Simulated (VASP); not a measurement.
## Be: single point with PBEsol

Crystal: Be.

```xyz
8
Lattice="2.2229 3.8412 0.2974 2.2256 -3.8408 -0.2970 -1.1113 -0.3585 -3.6825" Properties=species:S:1:pos:R:3 pbc="T T T"
Be    1.1132   -2.4902   -1.1063
Be    2.2246   -0.5695   -0.9576
Be    0.0004   -0.5697   -0.9578
Be    1.1118    1.3509   -0.8090
Be    2.2253   -1.7090   -2.8731
Be    3.3368    0.2116   -2.7243
Be    1.1125    0.2114   -2.7246
Be    2.2240    2.1320   -2.5758
```

This isn't the form of Be at room conditions, which is hcp.

```
Program             : VASP 6.6.1
Task                : single point
Functional          : PBEsol
Potentials or basis : VASP PAW PBE potentials, release 64 (Be)
Cutoff              : 520 eV
k mesh              : 6 × 6 × 6
Occupations         : gaussian, width 0.1 eV
Spin                : no spin polarisation
```

- Pressure: 0.4 GPa
- Band gap on the k mesh: zero (bands 8 and 9 overlap by 0.94 eV)

Levels at points of the mesh, in eV from the Fermi level:
| k point | band 4 | band 5 | band 6 | band 7 | band 8 | band 9 | band 10 | band 11 | band 12 | band 13 |
| --- | --- | --- | --- | --- | --- | --- | --- | --- | --- | --- |
| (0.00, 0.00, 0.00) | -4.51 | -4.51 | -4.51 | -4.51 | -2.80 | -0.10 | -0.03 | 2.56 | 2.56 | 2.57 |
| (0.50, 0.00, 0.00) | -6.45 | -4.53 | -4.53 | 0.84 | 0.84 | 0.86 | 0.86 | 2.51 | 2.51 | 3.02 |
| (0.00, 0.50, 0.00) | -5.97 | -3.49 | -3.49 | -2.05 | -2.05 | 0.73 | 0.73 | 1.64 | 1.64 | 3.80 |
| (0.50, 0.50, 0.00) | -5.97 | -3.49 | -3.49 | -2.05 | -2.05 | 0.73 | 0.73 | 1.63 | 1.63 | 3.80 |
| (0.00, 0.00, 0.50) | -5.44 | -4.50 | -4.50 | -2.81 | -2.81 | -0.03 | -0.03 | 2.57 | 2.57 | 3.78 |
| (0.50, 0.00, 0.50) | -6.47 | -4.51 | -4.51 | -4.51 | -4.51 | 2.59 | 2.59 | 2.59 | 2.59 | 4.46 |
| (0.00, 0.50, 0.50) | -7.33 | -5.97 | -5.97 | -2.06 | -2.06 | 1.64 | 1.64 | 3.79 | 3.79 | 6.27 |
| (0.50, 0.50, 0.50) | -7.33 | -5.97 | -5.97 | -2.05 | -2.05 | 1.64 | 1.64 | 3.79 | 3.79 | 6.28 |

Wall time 40 s on 1 thread of Intel(R) Xeon(R) 6975P-C (Granite Rapids), on a shared host, peak memory 0.23 GiB.

Caveat: the PAW data sets were made with another functional, which shifts forces and pressure a little.
